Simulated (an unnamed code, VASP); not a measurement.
**Two plane-wave programs on InP**

INCAR

```
  PREC = Accurate
  ENCUT = 520
  EDIFF = 1E-6
  ISMEAR = 0
  SIGMA = 0.05
  LREAL = F
  LASPH = T
  NELM = 100
  ALGO = Normal
  ISIF = 2
  LWAVE = F
  LCHARG = F
  NBANDS = 16
```

Contents of KPOINTS:

```
Automatic mesh
0
Gamma
  12 12 12
```

POSCAR

```
InP
1.0
    0.0000000000      3.1589511899      2.7980081399
    2.7980081399      0.0000000000      2.7980081399
    2.7980081399      3.1589511899      0.0000000000
In P
1 1
Direct
    0.0000000000      0.0000000000      0.0000000000
    0.7500000000      0.7500000000      0.7500000000
```

Input for the unnamed code:

```yaml
crystal:
  lattice:
    - [0.0, 3.1589511899, 2.7980081399]
    - [2.7980081399, 0.0, 2.7980081399]
    - [2.7980081399, 3.1589511899, 0.0]
  atoms:
    - { symbol: In, position: [0.0, 0.0, 0.0] }
    - { symbol: P, position: [0.75, 0.75, 0.75] }
basis:
  ecutwfc: 420
kpoints:
  mp_grid: { grid: [12, 12, 12] }
hamiltonian:
  xc: lda
  pseudopotentials: { kind: paw, paw: { folder: soft_1 } }
scf:
  occupations: { method: gaussian, width: 0.05 }
output:
  forces: true
  stress: true
  eigenvalues: true
```

Alike in both runs: task single point; functional LDA; k mesh 12 × 12 × 12; occupations gaussian, width 0.05 eV; no spin polarisation.

|  | VASP | unnamed code |
| --- | --- | --- |
| version | VASP 6.6.1 | unnamed code |
| potentials or method | VASP PAW LDA potentials, release 64 (In_d, P), cutoff 520 eV | scalar-relativistic, plane waves, PAW |
| valence electrons in the cell | 18 | 18 |

The unnamed code gave:

* gap on the k mesh at the Fermi level (eV): 0.26
* least direct gap on the mesh (eV): 0.26
* pressure (GPa): -0.3
* traceless stress, the component that is largest in VASP (GPa): -4.45

Task: Which values does VASP return?

Result: gap on the k mesh at the Fermi level (eV): 0.29; least direct gap on the mesh (eV): 0.29; pressure (GPa): -0.3; traceless stress, the component that is largest in VASP (GPa): -4.44.

LDA's correlation is that of Perdew and Zunger in VASP and of Perdew and Wang (1992) in the unnamed code.

Run times:

- unnamed code: 4.9 s of wall time on 1 thread of an Intel Xeon 6975P-C (Granite Rapids), started by `dft run input.yaml --threads 1 --pin off --max-ram 2048MiB --backend cpu --events-out ev --progress --plain --runs-dir out`.

Each time is that of a single run on a shared host, so it is rough. A time includes anything else that the run computed. The unnamed code was a development build. These times show the scale of the cost.
